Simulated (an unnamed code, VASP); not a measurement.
CaBeF2: VASP beside the unnamed code

Contents of INCAR:

```
SYSTEM = CaBeF2
ALGO = Normal ; EDIFF = 1E-7
EDIFFG = -0.04 ; ENCUT = 600
GGA = PE ; IBRION = 2
ISIF = 3 ; ISMEAR = 0
LASPH = .TRUE. ; LCHARG = .FALSE.
LREAL = .FALSE. ; LWAVE = .FALSE.
NELM = 80 ; NSW = 90
PREC = Accurate ; SIGMA = 0.1
```

Contents of KPOINTS:

```
k-points
0
G
  4 4 4
  0 0 0
```

POSCAR

```
CaBeF2
1.0
    0.0000000000      3.3043509400      3.3043509400
    3.3043509400      0.0000000000      3.3043509400
    3.3043509400      3.3043509400      0.0000000000
Ca Be F
2 2 4
Direct
    0.0000000000      0.0000000000      0.0000000000
    0.2500000000      0.2500000000      0.2500000000
    0.5000000000      0.5000000000      0.5000000000
    0.7500000000      0.7500000000      0.7500000000
    0.1250000000      0.6250000000      0.6250000000
    0.6250000000      0.1250000000      0.6250000000
    0.6250000000      0.6250000000      0.1250000000
    0.6250000000      0.6250000000      0.6250000000
```

Input for the unnamed code:

```yaml
crystal:
  lattice:
    - [0.0, 3.30435094, 3.30435094]
    - [3.30435094, 0.0, 3.30435094]
    - [3.30435094, 3.30435094, 0.0]
  atoms:
    - { symbol: Ca, position: [0.0, 0.0, 0.0] }
    - { symbol: Ca, position: [0.25, 0.25, 0.25] }
    - { symbol: Be, position: [0.5, 0.5, 0.5] }
    - { symbol: Be, position: [0.75, 0.75, 0.75] }
    - { symbol: F, position: [0.125, 0.625, 0.625] }
    - { symbol: F, position: [0.625, 0.125, 0.625] }
    - { symbol: F, position: [0.625, 0.625, 0.125] }
    - { symbol: F, position: [0.625, 0.625, 0.625] }
basis:
  ecutwfc: 420
kpoints:
  mp_grid: { grid: [4, 4, 4] }
hamiltonian:
  xc: pbe
scf:
  occupations: { method: gaussian, width: 0.1 }
  lower_state_search: "off"
output:
  forces: true
  stress: true
  eigenvalues: true
relax:
  adjacent_minimum: "off"
  f_tol: 0.04
  max_steps: 70
  cell: { stress_tol: 0.4 }
```

Alike in both runs: task relaxation of cell and atoms; functional PBE; k mesh 4 × 4 × 4; occupations gaussian, width 0.1 eV; no spin polarisation.

|  | VASP | unnamed code |
| --- | --- | --- |
| version | VASP 6.6.1 | unnamed code |
| potentials or method | VASP PAW PBE potentials, release 64 (Ca_sv, Be, F) | scalar-relativistic, plane waves, PAW |
| plane-wave cutoff (eV) | 600 | 420 |
| valence electrons in the cell | 52 | 52 |

VASP gave:

```
gap on the k mesh at the Fermi level, each at its own relaxed structure (eV)  : none
relaxed volume (Å³/atom)                                                      : 15.29
relaxed length of the cell vector where the two differ most in proportion (Å) : 5.572
```

What did the unnamed code give for the same quantities?

gap on the k mesh at the Fermi level, each at its own relaxed structure (eV): none; relaxed volume (Å³/atom): 16.26; relaxed length of the cell vector where the two differ most in proportion (Å): 5.687.

A gap of «none» marks a metal or a gap that the smearing closes. One of these differences is far larger than is usual between the two programs; its cause wasn't traced.

The k mesh is coarse, so the values compare programs but aren't converged. Noted on VASP's run: the volume moved by over 15 %.

Cost of the runs:

|  | VASP | unnamed code |
| --- | --- | --- |
| wall time | not given | 21 s |
| run on | 1 core | 1 thread |
| processor | Intel Xeon 6975P-C (Granite Rapids) | Arm Neoverse V2 |
| launch command | `mpirun -np 1 vasp_std > vasp.out` | `dft run input.yaml --threads 1 --pin off --max-ram 2048MiB --backend cpu --events-out ev --progress --plain --runs-dir out` |

Each run was timed once on a shared host, so it is rough. The unnamed code's time covers its whole relaxation, of 12 steps. The unnamed code was a development build. These times show the scale of the cost.
